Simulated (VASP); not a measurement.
# NbAs (F-43m) in VASP: further runs, part 2 of 2

VASP 6.6.1.

### 3 Single point, PBEsol

This run uses another cell than the first one, of 21.80 Å³/atom.

INCAR reads:

```
SYSTEM = NbAs
PREC = Accurate
ENCUT = 500
EDIFF = 1E-6
ISMEAR = 0
SIGMA = 0.1
LREAL = .FALSE.
LASPH = .TRUE.
NELM = 120
ALGO = Normal
ISIF = 2
LWAVE = .FALSE.
LCHARG = .TRUE.
GGA = PS
LELF = .TRUE.
LVHAR = .TRUE.
NBANDS = 16
GGA_COMPAT = .FALSE.
```

KPOINTS reads:

```
Automatic mesh
0
G
  12 12 12
  0 0 0
```

POSCAR reads:

```
NbAs
1.0
    0.0000000000      2.7936234200      2.7936234200
    2.7936234200      0.0000000000      2.7936234200
    2.7936234200      2.7936234200      0.0000000000
Nb As
1 1
Direct
    0.0000000000      0.0000000000      0.0000000000
    0.2500000000      0.2500000000      0.2500000000
```

Potentials or basis: VASP PAW PBE potentials, release 64 (Nb_sv, As).

The run is started by

```
$ cat potpaw_PBE.64/Nb_sv/POTCAR potpaw_PBE.64/As/POTCAR > POTCAR
$ mpirun -np 1 vasp_std > vasp.out
```

Wall time 52 s (1 thread of Intel Xeon (Emerald Rapids), shared host); peak memory 0.2 GiB.

It converged, with:

```
Free energy            : -15.2181 eV
Pressure               : 10.3 GPa
Band gap on the k mesh : zero (bands 9 and 10 overlap by 0.60 eV)
```

Levels at points of the mesh, in eV from the Fermi level:
```tsv
k point	band 6	band 7	band 8	band 9	band 10	band 11	band 12	band 13
(0.00, 0.00, 0.00)	-3.79	-3.79	-3.79	-0.01	-0.01	2.61	6.15	6.15
(0.50, 0.00, 0.00)	-4.50	-3.34	-3.34	0.44	0.44	0.78	3.70	3.70
(0.50, 0.50, 0.00)	-5.21	-2.13	-2.13	-1.27	0.89	1.09	1.56	1.56
```

Caveat: the cell stands under pressure; the PAW data sets were made with another functional, which shifts forces and pressure a little.

### 4 Single point, PBEsol

This run uses another cell than the first one, of 23.77 Å³/atom.

INCAR reads:

```
PREC     = Accurate       # precision mode
ENCUT    = 500            # plane-wave cutoff, eV
EDIFF    = 1E-6           # SCF threshold, eV
ISMEAR   = 0              # smearing method
SIGMA    = 0.1            # smearing width, eV
LREAL    = F              # projectors in reciprocal space
LASPH    = T              # aspherical terms in the spheres
NELM     = 120            # most SCF steps
ALGO     = Normal         # electronic algorithm
ISIF     = 2              # what is computed and relaxed
LWAVE    = F              # write WAVECAR
LCHARG   = F              # write CHGCAR
GGA      = PS             # functional
NBANDS   = 16             # bands
GGA_COMPAT= F
```

KPOINTS reads:

```
Automatic mesh
0
Gamma
  6 6 6
```

POSCAR reads:

```
NbAs
1.0
    0.0000000000      2.8751886200      2.8751886200
    2.8751886200      0.0000000000      2.8751886200
    2.8751886200      2.8751886200      0.0000000000
Nb As
1 1
Direct
    0.0000000000      0.0000000000      0.0000000000
    0.2500000000      0.2500000000      0.2500000000
```

Potentials or basis: VASP PAW PBE potentials, release 64 (Nb_sv, As).

The run is started by

```
$ cat potpaw_PBE.64/Nb_sv/POTCAR potpaw_PBE.64/As/POTCAR > POTCAR
$ mpirun -np 1 vasp_std > vasp.out
```

OUTCAR:

```text
PREC = Accurate
   ENCUT = 500
   EDIFF = 1E-6
   ISMEAR = 0
   LREAL = F
   LASPH = T
   NELM = 120
   ISIF = 2
   GGA = PS

 ion  position               nearest neighbor table
   1  0.000  0.000  0.000-   2 2.49   2 2.49   2 2.49   2 2.49
   2  0.250  0.250  0.250-   1 2.49   1 2.49   1 2.49   1 2.49

  LATTYP: Found a face centered cubic cell.
 ALAT       =     5.7503772400

  Lattice vectors:

 A1 = (   0.0000000000,   2.8751886200,   2.8751886200)
[... 480 lines left out ...]
------------------------ aborting loop because EDIFF is reached ----------------------------------------

  FORCE on cell =-STRESS in cart. coord.  units (eV):
  Direction    XX          YY          ZZ          XY          YZ          ZX
  --------------------------------------------------------------------------------------
  -------------------------------------------------------------------------------------
  Total       -0.0550626     -0.0550626     -0.0550626      0.0000000     -0.0000000      0.0000000
  in kB       -1.8558302     -1.8558302     -1.8558302      0.0000000     -0.0000000      0.0000000
  external PRESSURE =      -1.8558302 kB  Pullay stress =       0.0000000 kB

 VOLUME and BASIS-vectors are now :
 -----------------------------------------------------------------------------
  energy-cutoff  :      500.00
  volume of cell :       47.54
      direct lattice vectors                 reciprocal lattice vectors
     0.000000000  2.875188620  2.875188620    -0.173901634  0.173901634  0.173901634
     2.875188620  0.000000000  2.875188620     0.173901634 -0.173901634  0.173901634
     2.875188620  2.875188620  0.000000000     0.173901634  0.173901634 -0.173901634

 POSITION                                       TOTAL-FORCE (eV/Angst)
 -----------------------------------------------------------------------------------
      0.00000      0.00000      0.00000         0.000000      0.000000     -0.000000
      1.43759      1.43759      1.43759        -0.000000     -0.000000      0.000000
 -----------------------------------------------------------------------------------
    total drift:                                0.000000      0.000000      0.000000

  FREE ENERGIE OF THE ION-ELECTRON SYSTEM (eV)
  ---------------------------------------------------
  free  energy   TOTEN  =       -15.3279920365 eV

  energy  without entropy=      -15.3163101390  energy(sigma->0) =      -15.32215109
```

stdout:

```text
POSCAR found type information on POSCAR NbAs
 POSCAR found :  2 types and       2 ions
 scaLAPACK will be used
 -----------------------------------------------------------------------------
|                                                                             |
|                                                                             |
|     You enforced a specific xc type in the INCAR file but a different       |
|     I HOPE YOU KNOW WHAT YOU ARE DOING!                                     |
|                                                                             |
 -----------------------------------------------------------------------------

 LDA part: xc-table for (Slater+PW92), standard interpolation
 POSCAR, INCAR and KPOINTS ok, starting setup
 FFT: planning ... GRIDC
 FFT: planning ... GRID_SOFT
 FFT: planning ... GRID
 WAVECAR not read
 entering main loop
```

Run time: 13 s. Hardware: 1 thread of Intel Xeon 8481C, shared host; peak memory 0.17 GiB.

Results:

| Property | Result |
| --- | --- |
| Free energy | -15.3280 eV |
| Pressure | -0.2 GPa |
| Band gap on the k mesh | zero (bands 9 and 10 overlap by 0.47 eV) |

Levels at points of the mesh, in eV from the Fermi level:
```
           k point  band 5  band 6  band 7  band 8  band 9  band 10  band 11  band 12  band 13  band 14
(0.00, 0.00, 0.00)  -11.86   -3.52   -3.52   -3.52    0.01     0.01     2.30     5.70     5.70     5.70
(0.50, 0.00, 0.00)  -10.94   -4.27   -3.11   -3.11    0.40     0.40     0.66     3.37     3.37     4.43
(0.50, 0.50, 0.00)  -10.63   -4.84   -2.10   -2.10   -1.09     0.80     0.88     1.43     1.43     7.00
```

Caveat: the PAW data sets were made with another functional, which shifts forces and pressure a little.

### 5 The runs side by side

```tsv
cell	k mesh	gap on the mesh (eV)	pressure (GPa)
a = 4.293 Å, angles 60.0°, 2 atoms	12 × 12 × 12	none	-11.8
a = 3.951 Å, angles 60.0°, 2 atoms	12 × 12 × 12	none	10.3
a = 4.066 Å, angles 60.0°, 2 atoms	6 × 6 × 6	none	-0.2
```

Alike in all rows: task single point; level PBEsol; potentials or basis VASP PAW PBE potentials, release 64 (Nb_sv, As); no spin polarisation; cutoff (eV) 500; smearing gaussian 0.1 eV.

Caveats: the PAW data sets were made with another functional, which shifts forces and pressure a little; the cell stands under tension (at least some runs); the cell stands under pressure (at least some runs).

Absolute energies hang on the potentials; compare differences alone.
